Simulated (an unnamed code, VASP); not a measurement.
# InCuO in VASP and in the unnamed code

```
In Cu O
1.0
     3.45909    0.00000    0.00000
    -1.72954    2.99566    0.00000
     0.00000    0.00000    4.49145
In Cu O
1 1 1
Direct
  0.00000 0.00000 0.00000
  0.66667 0.33333 0.50000
  0.33333 0.66667 0.50000
```

Change from the starting cell: species swapped into the DyAlGa type (P-6m2, No. 187).

Alike in both runs: functional PBE; k mesh 18 × 18 × 10; occupations gaussian, width 0.1 eV; no spin polarisation.

The unnamed code relaxed the structure, and its values are those at the end. VASP's run is a single point on that final structure, the one shown.

|  | VASP | unnamed code |
| --- | --- | --- |
| version | VASP 6.6.1 | unnamed code |
| potentials or method | VASP PAW PBE potentials, release 64 (In_d, Cu_sv_GW, O) | scalar-relativistic, plane waves, PAW |
| plane-wave cutoff (eV) | 820 | 420 |
| valence electrons in the cell | 38 | 38 |

```tsv
	VASP	unnamed code	unnamed code less VASP
gap on the k mesh at the Fermi level (eV)	none	none	-
pressure (GPa)	-0.4	0.0	+0.43
```

A gap of «none» marks a metal or a gap that the smearing closes.

Time and hardware:

|  | VASP | unnamed code |
| --- | --- | --- |
| wall time | not given | 60 s |
| run on | 1 core | 1 thread |
| processor | Intel Xeon 6975P-C (Granite Rapids) | AMD EPYC 9R45 (Zen 5) |
| launch command | `mpirun -np 1 vasp_std > vasp.out` | `dft run input.yaml --threads 1 --pin off --max-ram 2560MiB --backend cpu --events-out ev --progress --plain --runs-dir out` |

Each time is that of a single run on a shared host, so it is rough. The unnamed code's time covers its whole relaxation, of 6 steps. The unnamed code was a development build. These times show the scale of the cost.
